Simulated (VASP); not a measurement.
# Mo (P6/mmm) in VASP: notebook

Runs on Mo. Level: revPBE. Tasks: single point.

Everything below comes from runs of VASP 6.6.1. Logs are shortened: lines on timing, memory, paths and dates and some standing lists are left out, and cuts for length are marked.

### 1 The cell of the first run

The structure is hexagonal, space group P6/mmm (No. 191). The conventional cell has a = 4.684 Å, b = 4.684 Å, c = 2.572 Å, α = 90.00°, β = 90.00°, γ = 120.00°. Mo (site symmetry 6/mmm) has 14 Mo at 2.57 to 2.99 Å within 3.4 Å. Within 3.4 Å of Mo (site symmetry -6m2) lie 11 Mo at 2.57 to 2.99 Å.

This isn't the form of Mo at room conditions, which is bcc.

### 2 Single point, revPBE

File INCAR:

```
SYSTEM = Mo
  ALGO = Normal
  EDIFF = 1E-6
  ENCUT = 520
  GGA = RE
  ISIF = 2
  ISMEAR = -1
  LASPH = .True.
  LCHARG = .False.
  LREAL = .False.
  LWAVE = .False.
  NBANDS = 28
  NELM = 100
  PREC = Accurate
  SIGMA = 0.1
```

File KPOINTS:

```
k-points
0
Gamma
  8 8 11
  0 0 0
```

File POSCAR:

```
Mo
1.0
    4.6841459075      0.0000000000      0.0000000000
   -2.3420729537      4.0565893509      0.0000000000
    0.0000000000      0.0000000000      2.5716551244
Mo
3
Direct
    0.0000000000      1.0000000000      0.0000000000
    0.3333333333      0.6666666667      0.5000000000
    0.6666666667      0.3333333333      0.5000000000
```

Potentials or basis: VASP PAW PBE potentials, release 64 (Mo_sv).

Started as:

```sh
> cat potpaw_PBE.64/Mo_sv/POTCAR > POTCAR
> mpirun -np 1 vasp_std > vasp.out
```

OUTCAR:

```text
SYSTEM = Mo
   EDIFF = 1E-6
   ENCUT = 520
   GGA = RE
   ISIF = 2
   ISMEAR = -1
   LASPH = .True.
   LREAL = .False.
   NELM = 100
   PREC = Accurate

 ion  position               nearest neighbor table
   1  0.000  0.000  0.000-   2 2.99   3 2.99   2 2.99   3 2.99   2 2.99   2 2.99   3 2.99   3 2.99
                             3 2.99   3 2.99   2 2.99   2 2.99
   2  0.333  0.667  0.500-   3 2.70   3 2.70   3 2.70   1 2.99   1 2.99   1 2.99   1 2.99   1 2.99
                             1 2.99
   3  0.667  0.333  0.500-   2 2.70   2 2.70   2 2.70   1 2.99   1 2.99   1 2.99   1 2.99   1 2.99
                             1 2.99

  LATTYP: Found a hexagonal cell.
 ALAT       =     4.6841459075
 C/A-ratio  =     0.5490126002

  Lattice vectors:

 A1 = (   4.6841459075,   0.0000000000,   0.0000000000)
 A2 = (  -2.3420729537,   4.0565893509,   0.0000000000)
 A3 = (   0.0000000000,   0.0000000000,   2.5716551244)

Analysis of symmetry for initial positions (statically):
=====================================================================
 Subroutine PRICEL returns:
 Original cell was already a primitive cell.

 Routine SETGRP: Setting up the symmetry group for a
 hexagonal supercell.

 Subroutine GETGRP returns: Found 24 space group operations
 (whereof 24 operations were pure point group operations)
 out of a pool of 24 trial point group operations.

The static configuration has the point symmetry D_6h.

Analysis of symmetry for dynamics (positions and initial velocities):
=====================================================================
 Subroutine PRICEL returns:
 Original cell was already a primitive cell.

 Routine SETGRP: Setting up the symmetry group for a
 hexagonal supercell.

 Subroutine GETGRP returns: Found 24 space group operations
 (whereof 24 operations were pure point group operations)
 out of a pool of 24 trial point group operations.

The dynamic configuration has the point symmetry D_6h.

 Subroutine INISYM returns: Found 24 space group operations
 (whereof 24 operations are pure point group operations),
 and found     1 'primitive' translations

----------------------------------------------------------------------------------------

                                     Primitive cell

  volume of cell :      48.8657

  direct lattice vectors                    reciprocal lattice vectors
[... 87 lines left out ...]
   ENCUT  =  520.0 eV  38.22 Ry    6.18 a.u.   8.71  8.71  4.78*2*pi/ulx,y,z
   NELM   =    100;   NELMIN=  2; NELMDL= -5     # of ELM steps
   EDIFF  = 0.1E-05   stopping-criterion for ELM
   LREAL  =      F    real-space projection
   EDIFFG = 0.1E-04   stopping-criterion for IOM
   NSW    =      0    number of steps for IOM
   IBRION =     -1    ionic relax: 0-MD 1-quasi-New 2-CG
   NFREE  =      0    steps in history (QN), initial steepest desc. (CG)
   ISIF   =      2    stress and relaxation
   ISYM   =      2    0-nonsym 1-usesym 2-fastsym
   POTIM  = 0.5000    time-step for ionic-motion
   TEBEG  =    0.0;   TEEND  =   0.0 temperature during run
   PSTRESS=    0.0 pullay stress
   NELECT =      42.0000    total number of electrons
   NUPDOWN=      -1.0000    fix difference up-down
   EMIN   =  10.00;   EMAX   =-10.00  energy-range for DOS
   EFERMI =   0.00;   METHOD = LEGACY
   ISMEAR =    -1;   SIGMA  =   0.10  broadening in eV -4-tet -1-fermi 0-gaus
   EFERMI_NEDOS =   21; number of points for ismear=-14 and -15
   IALGO  =     38    algorithm
   IMIX   =      4    mixing-type and parameters
     AMIX     =   0.40;   BMIX     =  1.00
     AMIX_MAG =   1.60;   BMIX_MAG =  1.00
  volume/ion in A,a.u.               =      16.29       109.92
  Fermi-wavevector in a.u.,A,eV,Ry     =   1.556527  2.941409 32.963854  2.422775
  Thomas-Fermi vector in A             =   2.660309
   LORBIT       =      0    0 simple, 1 ext, 2 COOP (PROOUT), +10 PAW based schemes
   GGA     = RE    functional components
   LHFCALC =     F    Hartree Fock is set to
   AEXX    =    0.0000 exact exchange contribution
   IVDW    =     0    specifies the selected vdW correction
   LEPSILON=     F    determine dielectric tensor
   LRPA    =     F    only Hartree local field effects (RPA)
 non-spin polarized calculation
  energy-cutoff  :      520.00
  volume of cell :       48.87
 maximum number of plane-waves:      1331
 NGX is ok and might be reduce to    36

 number of electron      42.0000003 magnetization

 Free energy of the ion-electron system (eV)
  ---------------------------------------------------
  ext. energy  EPLUGINS =         0.00000000
  ---------------------------------------------------
  free energy    TOTEN  =       -30.31118715 eV

  energy without entropy =      -30.17201806  energy(sigma->0) =      -30.24160260

 E-fermi :  11.7992     XC(G=0): -13.0798

 val. band max:       11.7971561824   @ k =   0.2500   0.1250   0.2727
 cond. band min:      11.8103765886   @ k =   0.2500  -0.0000   0.4545
 fundamental gap:      0.0132204062
 Fermi energy:        11.7991835584

 k-point     1 :       0.0000    0.0000    0.0000
  band No.  band energies     occupation
      1     -49.2660      2.00000
      2     -49.0697      2.00000
      3     -48.9203      2.00000
      4     -23.4354      2.00000
      5     -23.4354      2.00000
      6     -23.3979      2.00000
[... 733 lines left out ...]
     27      14.3835      0.00000
     28      15.3726      0.00000

 [... further k-points ...]

------------------------ aborting loop because EDIFF is reached ----------------------------------------

  FORCE on cell =-STRESS in cart. coord.  units (eV):
  Direction    XX          YY          ZZ          XY          YZ          ZX
  --------------------------------------------------------------------------------------
  -------------------------------------------------------------------------------------
  Total        0.1378091      0.1378091      0.1872279      0.0000000      0.0000000      0.0000000
  in kB        4.5183973      4.5183973      6.1387075      0.0000000      0.0000000      0.0000000
  external PRESSURE =       5.0585007 kB  Pullay stress =       0.0000000 kB

 VOLUME and BASIS-vectors are now :
 -----------------------------------------------------------------------------
  energy-cutoff  :      520.00
  volume of cell :       48.87
      direct lattice vectors                 reciprocal lattice vectors
     4.684145907  0.000000000  0.000000000     0.213486091  0.123256252  0.000000000
    -2.342072954  4.056589351  0.000000000     0.000000000  0.246512504  0.000000000
     0.000000000  0.000000000  2.571655124     0.000000000  0.000000000  0.388854629

 POSITION                                       TOTAL-FORCE (eV/Angst)
 -----------------------------------------------------------------------------------
      0.00000      0.00000      0.00000         0.000000      0.000000      0.000000
     -0.00000      2.70439      1.28583        -0.000000      0.000000     -0.000000
      2.34207      1.35220      1.28583         0.000000      0.000000      0.000000
 -----------------------------------------------------------------------------------
    total drift:                                0.000000      0.000000     -0.000000

  FREE ENERGIE OF THE ION-ELECTRON SYSTEM (eV)
  ---------------------------------------------------
  free  energy   TOTEN  =       -30.3111871451 eV

  energy  without entropy=      -30.1720180576  energy(sigma->0) =      -30.24160260
```

OSZICAR:

```text
N       E                     dE             d eps       ncg     rms          rms(c)
DAV:   1     0.460993929615E+03    0.46099E+03   -0.25636E+04  3360   0.157E+03
DAV:   2    -0.189174552393E+02   -0.47991E+03   -0.46998E+03  3692   0.488E+02
DAV:   3    -0.318382148681E+02   -0.12921E+02   -0.12454E+02  4236   0.762E+01
DAV:   4    -0.320189743102E+02   -0.18076E+00   -0.17930E+00  3616   0.758E+00
DAV:   5    -0.320208243046E+02   -0.18500E-02   -0.18488E-02  3752   0.823E-01    0.226E+01
DAV:   6    -0.305261530877E+02    0.14947E+01   -0.36522E+00  3476   0.141E+01    0.646E+00
DAV:   7    -0.304683082813E+02    0.57845E-01   -0.17809E+00  3908   0.864E+00    0.294E+00
DAV:   8    -0.303167072333E+02    0.15160E+00   -0.65270E-01  3664   0.500E+00    0.118E+00
DAV:   9    -0.303109408024E+02    0.57664E-02   -0.21620E-02  3744   0.124E+00    0.276E-01
DAV:  10    -0.303111490977E+02   -0.20830E-03   -0.67021E-04  3912   0.230E-01    0.114E-01
DAV:  11    -0.303111820805E+02   -0.32983E-04   -0.26244E-05  3816   0.406E-02    0.426E-02
DAV:  12    -0.303111871250E+02   -0.50445E-05   -0.11893E-05  3476   0.305E-02    0.499E-03
DAV:  13    -0.303111871451E+02   -0.20143E-07   -0.37221E-07  1832   0.555E-03
   1 F= -.30311187E+02 E0= -.30241603E+02  d E =-.139169E+00
```

stdout:

```text
POSCAR found type information on POSCAR Mo
 POSCAR found :  1 types and       3 ions
 scaLAPACK will be used
 -----------------------------------------------------------------------------
|                                                                             |
|                                                                             |
|     You enforced a specific xc type in the INCAR file but a different       |
|     I HOPE YOU KNOW WHAT YOU ARE DOING!                                     |
|                                                                             |
 -----------------------------------------------------------------------------

 LDA part: xc-table for (Slater+PW92), standard interpolation
 POSCAR, INCAR and KPOINTS ok, starting setup
 FFT: planning ... GRIDC
 FFT: planning ... GRID_SOFT
 FFT: planning ... GRID
 WAVECAR not read
 entering main loop
```

It took 78 s on 1 thread of Intel Xeon Platinum 8259CL at 2.50GHz (Skylake/Cascade Lake), shared host; peak memory 0.2 GiB.

What came out:

* Free energy: -30.3112 eV
* Pressure: 0.5 GPa
* Band gap on the k mesh: zero (bands 21 and 22 overlap by 1.32 eV)

Stress tensor (GPa, compression positive):
```
0.45 0.00 0.00
0.00 0.45 0.00
0.00 0.00 0.61
```

Caveat: the PAW data sets were made with another functional, which shifts forces and pressure a little.

### 3 Single point, revPBE (14.33 Å³/atom)

This run uses another cell than the first one, of 14.33 Å³/atom.

File INCAR:

```
SYSTEM = Mo
ALGO     = Normal         ! electronic algorithm
EDIFF    = 1E-6           ! SCF threshold, eV
ENCUT    = 520            ! plane-wave cutoff, eV
GGA      = RE             ! functional
ISIF     = 2              ! what is computed and relaxed
ISMEAR   = -1             ! smearing method
LASPH    = .True.         ! aspherical terms in the spheres
LCHARG   = .True.         ! write CHGCAR
LELF     = .True.         ! ELF
LREAL    = .False.        ! projectors in reciprocal space
LVHAR    = .True.       
LWAVE    = .False.        ! write WAVECAR
NBANDS   = 28             ! bands
NELM     = 80             ! most SCF steps
PREC     = Accurate       ! precision mode
SIGMA    = 0.1            ! smearing width, eV
```

File KPOINTS:

```
k-points
0
Gamma
  9 9 14
  0 0 0
```

File POSCAR:

```
Mo
1.0
    4.4887419429      0.0000000000      0.0000000000
   -2.2443709714      3.8873645536      0.0000000000
    0.0000000000      0.0000000000      2.4643758857
Mo
3
Direct
    0.0000000000      1.0000000000      0.0000000000
    0.3333333333      0.6666666667      0.5000000000
    0.6666666667      0.3333333333      0.5000000000
```

Potentials or basis: VASP PAW PBE potentials, release 64 (Mo_sv).

Started as:

```sh
> cat potpaw_PBE.64/Mo_sv/POTCAR > POTCAR
> mpirun -np 1 vasp_std > vasp.out
```

Wall time 2.1 min (1 thread of Intel Xeon Platinum 8259CL at 2.50GHz (Skylake/Cascade Lake), shared host); peak memory 0.22 GiB.

It converged, with:

```
Free energy            : -29.6610 eV
Pressure               : 39.2 GPa
Band gap on the k mesh : zero (bands 21 and 22 overlap by 1.63 eV)
```

Stress tensor (GPa, compression positive):
```
37.97  0.00  0.00
 0.00 37.97  0.00
 0.00  0.00 41.79
```

Levels at points of the mesh, in eV from the Fermi level:
```
           k point  band 19  band 20  band 21  band 22  band 23  band 24
(0.00, 0.00, 0.00)    -2.32    -2.32    -0.70    -0.70     1.94     1.94
(0.00, 0.00, 0.50)    -1.43    -1.43     0.13     0.13     2.75     2.75
```

Caveat: the cell stands under pressure; the PAW data sets were made with another functional, which shifts forces and pressure a little.

### 4 Single point, revPBE (14.99 Å³/atom)

This run uses another cell than the first one, of 14.99 Å³/atom.

File INCAR:

```
SYSTEM = Mo
PREC = Accurate
ENCUT = 520
EDIFF = 1E-6
ISMEAR = -1
SIGMA = 0.1
LREAL = .FALSE.
LASPH = .TRUE.
NELM = 60
ALGO = Normal
ISIF = 2
LWAVE = .FALSE.
LCHARG = .FALSE.
GGA = RE
NBANDS = 28
```

File KPOINTS:

```
Automatic mesh
0
G
  9 9 14
  0 0 0
```

File POSCAR:

```
Mo
1.0
    4.5557479700      0.0000000000      0.0000000000
   -2.2778739850      3.9453934753      0.0000000000
    0.0000000000      0.0000000000      2.5011630389
Mo
3
Direct
    0.0000000000      1.0000000000      0.0000000000
    0.3333333333      0.6666666667      0.5000000000
    0.6666666667      0.3333333333      0.5000000000
```

Started as:

```sh
> cat potpaw_PBE.64/Mo_sv/POTCAR > POTCAR
> mpirun -np 1 vasp_std > vasp.out
```

Wall time 2.4 min (1 thread of Intel Xeon Platinum 8259CL at 2.50GHz (Skylake/Cascade Lake), shared host); peak memory 0.23 GiB.

The run converged. Its results:

```
Free energy            : -30.0417 eV
Pressure               : 23.6 GPa
Band gap on the k mesh : zero (bands 21 and 22 overlap by 1.55 eV)
```

Stress tensor (GPa, compression positive):
```
22.98  0.00  0.00
 0.00 22.98  0.00
 0.00  0.00 24.73
```

Levels at points of the mesh, in eV from the Fermi level:
```tsv
k point	band 17	band 18	band 19	band 20	band 21	band 22	band 23	band 24	band 25	band 26
(0.00, 0.00, 0.00)	-2.30	-2.30	-2.24	-2.24	-0.63	-0.63	1.86	1.86	1.94	1.94
(0.00, 0.00, 0.50)	-2.75	-1.46	-1.32	-1.32	0.11	0.11	2.60	2.60	3.37	3.37
```

Caveat: the cell stands under pressure; the PAW data sets were made with another functional, which shifts forces and pressure a little.

### 5 Overview

```csv
cell,k mesh,gap on the mesh (eV),pressure (GPa)
"a = 4.684, b = 4.684, c = 2.572 Å, angles 90.0, 90.0, 120.0°, 3 atoms",8 × 8 × 11,none,0.5
"a = 4.489, b = 4.489, c = 2.464 Å, angles 90.0, 90.0, 120.0°, 3 atoms",9 × 9 × 14,none,39.2
"a = 4.556, b = 4.556, c = 2.501 Å, angles 90.0, 90.0, 120.0°, 3 atoms",9 × 9 × 14,none,23.6
```

Alike in all rows: task single point; level revPBE; potentials or basis VASP PAW PBE potentials, release 64 (Mo_sv); no spin polarisation; cutoff (eV) 520; smearing fermi-dirac 0.1 eV.

Caveats: the PAW data sets were made with another functional, which shifts forces and pressure a little; the cell stands under pressure (at least some runs).

Total energies depend on the potentials used, so only differences within one code and one set of settings carry meaning.

The gap in the log of VASP goes by the Fermi energy; the results here count the filled bands.